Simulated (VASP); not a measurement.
# HfGe3 (Pm-3m) in VASP: single point with PBE

Aim: the single point of HfGe3 with PBE.

Everything below comes from runs of VASP 6.6.1. Logs are shortened: lines on timing, memory, paths and dates and some standing lists are left out, and cuts for length are marked.

### Step 1. The cell of the first run

Symmetry: Pm-3m, No. 221, cubic system. Conventional cell: a = 4.189 Å, b = 4.189 Å, c = 4.189 Å, α = 90.00°, β = 90.00°, γ = 90.00°. Hf (site symmetry m-3m) has 12 Ge at 2.96 Å within 3.9 Å. Ge (site symmetry 4/mmm) has 4 Hf at 2.96 Å and 8 Ge at 2.96 Å within 3.9 Å.

### Step 2. Single point, PBE

Contents of INCAR:

```
SYSTEM = HfGe3
  PREC = Accurate
  ENCUT = 500
  EDIFF = 1E-6
  ISMEAR = 0
  SIGMA = 0.05
  LREAL = .False.
  LASPH = .True.
  NELM = 120
  ALGO = Normal
  ISIF = 2
  LWAVE = .False.
  LCHARG = .False.
  GGA = PE
  NBANDS = 34
  GGA_COMPAT = .False.
```

Contents of KPOINTS:

```
Automatic mesh
0
Gamma
  8 8 8
  0.5 0.5 0.5
```

Contents of POSCAR:

```
HfGe3
1.0
    4.1893899931      0.0000000000      0.0000000000
    0.0000000000      4.1893899931      0.0000000000
    0.0000000000      0.0000000000      4.1893899931
Hf Ge
1 3
Direct
    0.0000000000      0.0000000000      0.0000000000
    0.0000000000      0.5000000000      0.5000000000
    0.5000000000      0.5000000000      0.0000000000
    0.5000000000      0.0000000000      0.5000000000
```

Potentials or basis: VASP PAW PBE potentials, release 64 (Hf_pv, Ge_d).

The run is started by

```sh
$ cat potpaw_PBE.64/Hf_pv/POTCAR potpaw_PBE.64/Ge_d/POTCAR > POTCAR
$ mpirun -np 1 vasp_std > vasp.out
```

OUTCAR:

```text
SYSTEM = HfGe3
   PREC = Accurate
   ENCUT = 500
   EDIFF = 1E-6
   ISMEAR = 0
   LREAL = .False.
   LASPH = .True.
   NELM = 120
   ISIF = 2
   GGA = PE

 ion  position               nearest neighbor table
   1  0.000  0.000  0.000-   2 2.96   3 2.96   4 2.96   2 2.96   4 2.96   2 2.96   3 2.96   2 2.96
                             3 2.96   4 2.96   4 2.96   3 2.96
   2  0.000  0.500  0.500-   1 2.96   1 2.96   1 2.96   1 2.96
   3  0.500  0.500  0.000-   1 2.96   1 2.96   1 2.96   1 2.96
   4  0.500  0.000  0.500-   1 2.96   1 2.96   1 2.96   1 2.96

  LATTYP: Found a simple cubic cell.
 ALAT       =     4.1893899931

  Lattice vectors:

 A1 = (   4.1893899931,   0.0000000000,   0.0000000000)
 A2 = (   0.0000000000,   4.1893899931,   0.0000000000)
 A3 = (   0.0000000000,   0.0000000000,   4.1893899931)

Analysis of symmetry for initial positions (statically):
=====================================================================
 Subroutine PRICEL returns:
 Original cell was already a primitive cell.

 Routine SETGRP: Setting up the symmetry group for a
 simple cubic supercell.

 Subroutine GETGRP returns: Found 48 space group operations
 (whereof 48 operations were pure point group operations)
 out of a pool of 48 trial point group operations.

The static configuration has the point symmetry O_h .

Analysis of symmetry for dynamics (positions and initial velocities):
=====================================================================
 Subroutine PRICEL returns:
 Original cell was already a primitive cell.

 Routine SETGRP: Setting up the symmetry group for a
 simple cubic supercell.

 Subroutine GETGRP returns: Found 48 space group operations
 (whereof 48 operations were pure point group operations)
 out of a pool of 48 trial point group operations.

The dynamic configuration has the point symmetry O_h .

 Subroutine INISYM returns: Found 48 space group operations
 (whereof 48 operations are pure point group operations),
 and found     1 'primitive' translations

----------------------------------------------------------------------------------------

                                     Primitive cell

  volume of cell :      73.5279

  direct lattice vectors                    reciprocal lattice vectors
     4.189389993  0.000000000  0.000000000     0.238698236  0.000000000  0.000000000
     0.000000000  4.189389993  0.000000000     0.000000000  0.238698236  0.000000000
     0.000000000  0.000000000  4.189389993     0.000000000  0.000000000  0.238698236

  length of vectors
[... 82 lines left out ...]
   LREAL  =      F    real-space projection
   EDIFFG = 0.1E-04   stopping-criterion for IOM
   NSW    =      0    number of steps for IOM
   IBRION =     -1    ionic relax: 0-MD 1-quasi-New 2-CG
   NFREE  =      0    steps in history (QN), initial steepest desc. (CG)
   ISIF   =      2    stress and relaxation
   ISYM   =      2    0-nonsym 1-usesym 2-fastsym
   POTIM  = 0.5000    time-step for ionic-motion
   TEBEG  =    0.0;   TEEND  =   0.0 temperature during run
   PSTRESS=    0.0 pullay stress
   NELECT =      52.0000    total number of electrons
   NUPDOWN=      -1.0000    fix difference up-down
   EMIN   =  10.00;   EMAX   =-10.00  energy-range for DOS
   EFERMI =   0.00;   METHOD = LEGACY
   ISMEAR =     0;   SIGMA  =   0.05  broadening in eV -4-tet -1-fermi 0-gaus
   EFERMI_NEDOS =   21; number of points for ismear=-14 and -15
   IALGO  =     38    algorithm
   IMIX   =      4    mixing-type and parameters
     AMIX     =   0.40;   BMIX     =  1.00
     AMIX_MAG =   1.60;   BMIX_MAG =  1.00
  volume/ion in A,a.u.               =      18.38       124.05
  Fermi-wavevector in a.u.,A,eV,Ry     =   1.458563  2.756284 28.945111  2.127406
  Thomas-Fermi vector in A             =   2.575233
   LORBIT       =      0    0 simple, 1 ext, 2 COOP (PROOUT), +10 PAW based schemes
   GGA     = PE    functional components
   LHFCALC =     F    Hartree Fock is set to
   AEXX    =    0.0000 exact exchange contribution
   IVDW    =     0    specifies the selected vdW correction
   LEPSILON=     F    determine dielectric tensor
   LRPA    =     F    only Hartree local field effects (RPA)
 non-spin polarized calculation
 Gauss-broadening in eV      SIGMA  =   0.05
  energy-cutoff  :      500.00
  volume of cell :       73.53
 maximum number of plane-waves:      1880
 NGX is ok and might be reduce to    32

 number of electron      52.0000079 magnetization

 Free energy of the ion-electron system (eV)
  ---------------------------------------------------
  ext. energy  EPLUGINS =         0.00000000
  ---------------------------------------------------
  free energy    TOTEN  =       -23.67913645 eV

  energy without entropy =      -23.67004150  energy(sigma->0) =      -23.67458897

 E-fermi :   7.3506     XC(G=0): -11.6438

 val. band max:        7.3437954619   @ k =   0.3125   0.1875   0.0625
 cond. band min:       7.3519519717   @ k =   0.4375   0.3125   0.1875
 fundamental gap:      0.0081565098
 Fermi energy:         7.3505617173

 k-point     1 :       0.0625    0.0625    0.0625
  band No.  band energies     occupation
      1     -24.4105      2.00000
      2     -24.4100      2.00000
      3     -24.4100      2.00000
      4     -17.5184      2.00000
      5     -17.5047      2.00000
      6     -17.5037      2.00000
[... 729 lines left out ...]
     33      13.5238      0.00000
     34      13.5267      0.00000

------------------------ aborting loop because EDIFF is reached ----------------------------------------

  FORCE on cell =-STRESS in cart. coord.  units (eV):
  Direction    XX          YY          ZZ          XY          YZ          ZX
  --------------------------------------------------------------------------------------
  -------------------------------------------------------------------------------------
  Total        0.0095590      0.0095590      0.0095590      0.0000000     -0.0000000      0.0000000
  in kB        0.2082904      0.2082904      0.2082904      0.0000000     -0.0000000      0.0000000
  external PRESSURE =       0.2082904 kB  Pullay stress =       0.0000000 kB

 VOLUME and BASIS-vectors are now :
 -----------------------------------------------------------------------------
  energy-cutoff  :      500.00
  volume of cell :       73.53
      direct lattice vectors                 reciprocal lattice vectors
     4.189389993  0.000000000  0.000000000     0.238698236  0.000000000  0.000000000
     0.000000000  4.189389993  0.000000000     0.000000000  0.238698236  0.000000000
     0.000000000  0.000000000  4.189389993     0.000000000  0.000000000  0.238698236

 POSITION                                       TOTAL-FORCE (eV/Angst)
 -----------------------------------------------------------------------------------
      0.00000      0.00000      0.00000         0.000000      0.000000      0.000000
      0.00000      2.09469      2.09469         0.000000      0.000000      0.000000
      2.09469      2.09469      0.00000         0.000000      0.000000      0.000000
      2.09469      0.00000      2.09469         0.000000      0.000000      0.000000
 -----------------------------------------------------------------------------------
    total drift:                                0.000000     -0.000000     -0.000000

  FREE ENERGIE OF THE ION-ELECTRON SYSTEM (eV)
  ---------------------------------------------------
  free  energy   TOTEN  =       -23.6791364519 eV

  energy  without entropy=      -23.6700414960  energy(sigma->0) =      -23.67458897
```

OSZICAR:

```text
N       E                     dE             d eps       ncg     rms          rms(c)
DAV:   1     0.426072717792E+03    0.42607E+03   -0.24954E+04  1662   0.392E+03
DAV:   2     0.460802384845E+02   -0.37999E+03   -0.36877E+03  1360   0.733E+02
DAV:   3    -0.215418011568E+02   -0.67622E+02   -0.66700E+02  1574   0.187E+02
DAV:   4    -0.246658977651E+02   -0.31241E+01   -0.31042E+01  1624   0.441E+01
DAV:   5    -0.247357925692E+02   -0.69895E-01   -0.69714E-01  1588   0.713E+00    0.326E+01
DAV:   6    -0.237670307620E+02    0.96876E+00   -0.25866E+00  1886   0.524E+00    0.215E+01
DAV:   7    -0.236794495117E+02    0.87581E-01   -0.49260E-01  1640   0.580E+00    0.549E+00
DAV:   8    -0.236817582643E+02   -0.23088E-02   -0.49656E-02  1508   0.194E+00    0.105E+00
DAV:   9    -0.236792582474E+02    0.25000E-02   -0.13379E-02  1682   0.133E+00    0.431E-01
DAV:  10    -0.236791467117E+02    0.11154E-03   -0.12523E-03  1744   0.361E-01    0.484E-02
DAV:  11    -0.236791373846E+02    0.93271E-05   -0.98470E-05  1696   0.900E-02    0.231E-02
DAV:  12    -0.236791368035E+02    0.58107E-06   -0.18143E-05  1550   0.186E-02    0.335E-02
DAV:  13    -0.236791364519E+02    0.35158E-06   -0.51336E-06  1332   0.139E-02
   1 F= -.23679136E+02 E0= -.23674589E+02  d E =-.909496E-02
```

Run time: 65 s. Hardware: 1 thread of Intel Xeon 8481C, shared host; peak memory 0.2 GiB.

Results:

* Free energy: -23.6791 eV
* Pressure: 0.0 GPa
* Band gap on the k mesh: zero (bands 26 and 27 overlap by 1.46 eV)

Caveat: spin-orbit coupling is left out, which moves the levels of the heavy elements.
